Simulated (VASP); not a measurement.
**MnO2 (fluorite type): single point with PBE**

The system is MnO2 (fluorite type).

```xyz
3
Lattice="0.0000 2.2944 2.2944 2.2944 0.0000 2.2944 2.2944 2.2944 0.0000" Properties=species:S:1:pos:R:3 pbc="T T T"
Mn    0.0000    0.0000    0.0000
O     1.1472    1.1472    1.1472
O     3.4416    3.4416    3.4416
```

```json
{
 "Program": "VASP 6.6.1",
 "Task": "single point",
 "Functional": "PBE",
 "Potentials or basis": "VASP PAW PBE potentials, release 64 (Mn_pv, O)",
 "Cutoff": "520 eV",
 "k mesh": "21 × 21 × 21",
 "Occupations": "fermi-dirac, width 0.0612256 eV",
 "Spin": "no spin polarisation",
 "Dipole correction": "no",
 "Further INCAR settings": "ALGO = Normal; EDIFF = 1e-06; NBANDS = 20"
}
```

| Quantity | Value |
| --- | --- |
| Pressure | 6.9 GPa |

Levels at points of the mesh, in eV from the Fermi level:
| k point | band 9 | band 10 | band 11 | band 12 | band 13 | band 14 | band 15 | band 16 | band 17 | band 18 |
| --- | --- | --- | --- | --- | --- | --- | --- | --- | --- | --- |
| (0.00, 0.00, 0.00) | -1.36 | -1.36 | -1.36 | -0.84 | -0.84 | 3.11 | 3.11 | 3.11 | 8.31 | 13.74 |

It took 68 s on 1 thread of AMD EPYC 9R45 96-Core Processor (Zen 5), on a shared host, peak memory 0.21 GiB.

Caveat: an odd number of electrons without spin polarisation forces a metal; a magnetic or distorted state may lie lower; the run has no spin polarisation; semilocal functionals often make such compounds metallic where correlation or magnetic order opens a gap, which also shifts bond lengths. Spin polarisation is off, so any magnetic state and its effect on volume and gap are missing.
